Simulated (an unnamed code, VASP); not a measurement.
## Two plane-wave programs on Bi2Se3

Contents of INCAR:

```
SYSTEM = Bi2Se3
PREC     = Accurate       ! precision mode
ENCUT    = 600            ! plane-wave cutoff, eV
EDIFF    = 1E-7           ! SCF threshold, eV
ISMEAR   = 0              ! smearing method
SIGMA    = 0.01           ! smearing width, eV
LREAL    = .False.        ! projectors in reciprocal space
LASPH    = .True.         ! aspherical terms in the spheres
NELM     = 100            ! most SCF steps
ALGO     = Normal         ! electronic algorithm
ISIF     = 3              ! what is computed and relaxed
LWAVE    = .False.        ! write WAVECAR
LCHARG   = .False.        ! write CHGCAR
GGA      = PE             ! functional
IBRION   = 2              ! ionic algorithm
NSW      = 80             ! ionic steps
EDIFFG   = -0.001         ! ionic threshold
```

KPOINTS

```
regular mesh
0
Gamma
  6 6 6
  0 0 0
```

POSCAR

```
Bi2Se3
1.0
    2.0936564881      1.2087731370     10.4340298002
   -2.0936564881      1.2087731370     10.4340298002
    0.0000000000     -2.4175462740     10.4340298002
Bi Se
2 3
Direct
    0.3955941717      0.3955941717      0.3955941717
    0.6044058283      0.6044058283      0.6044058283
    0.0000000000      0.0000000000      0.0000000000
    0.2210304551      0.2210304551      0.2210304551
    0.7789695449      0.7789695449      0.7789695449
```

Input for the unnamed code:

```yaml
crystal:
  lattice:
    - [2.0936564881, 1.208773137, 10.4340298002]
    - [-2.0936564881, 1.208773137, 10.4340298002]
    - [0.0, -2.417546274, 10.4340298002]
  atoms:
    - { symbol: Bi, position: [0.3955941717, 0.3955941717, 0.3955941717] }
    - { symbol: Bi, position: [0.6044058283, 0.6044058283, 0.6044058283] }
    - { symbol: Se, position: [0.0, 0.0, 0.0] }
    - { symbol: Se, position: [0.2210304551, 0.2210304551, 0.2210304551] }
    - { symbol: Se, position: [0.7789695449, 0.7789695449, 0.7789695449] }
basis:
  ecutwfc: 420
kpoints:
  mp_grid: { grid: [6, 6, 6] }
hamiltonian:
  xc: pbe
scf:
  occupations: { method: fixed }
output:
  forces: true
  stress: true
  eigenvalues: true
  write_density: true
  write_potential: true
  elf: true
  volumetric_format: npy
relax:
  adjacent_minimum: "off"
  f_tol: 0.001
  max_steps: 60
  cell: { stress_tol: 0.01 }
```

Alike in both runs: task relaxation of cell and atoms; functional PBE; k mesh 6 × 6 × 6; no spin polarisation.

|  | VASP | unnamed code |
| --- | --- | --- |
| version | VASP 6.6.1 | unnamed code |
| potentials or method | VASP PAW PBE potentials, release 64 (Bi_d, Se) | scalar-relativistic, plane waves, PAW |
| plane-wave cutoff (eV) | 600 | 420 |
| occupations | gaussian, width 0.01 eV | fixed |
| valence electrons in the cell | 48 | 78 |

VASP gave:

- gap on the k mesh at the Fermi level, each at its own relaxed structure (eV): 0.69
- relaxed volume (Å³/atom): 31.70
- relaxed length of the cell vector where the two differ most in proportion (Å): 10.713

**Question.** Estimate the unnamed code's values.

**Answer.** gap on the k mesh at the Fermi level, each at its own relaxed structure (eV): 0.69; relaxed volume (Å³/atom): 31.69; relaxed length of the cell vector where the two differ most in proportion (Å): 10.710.

VASP's potentials hold 48 valence electrons a cell and the unnamed code's 78, so a difference there can come from the potentials and not from the codes.

Spin-orbit coupling is off throughout.

Cost of the runs:

- unnamed code: 22 s of wall time on 2 threads of an Arm Neoverse V1, started by `dft run input.yaml --threads 2 --pin off --max-ram 6144MiB --backend cpu --events-out ev --progress --plain --runs-dir out`.

Each run was timed once on a host shared with other jobs, which can slow it. The unnamed code's time covers its whole relaxation, of 2 steps. The unnamed code was a development build. These times show the scale of the cost.
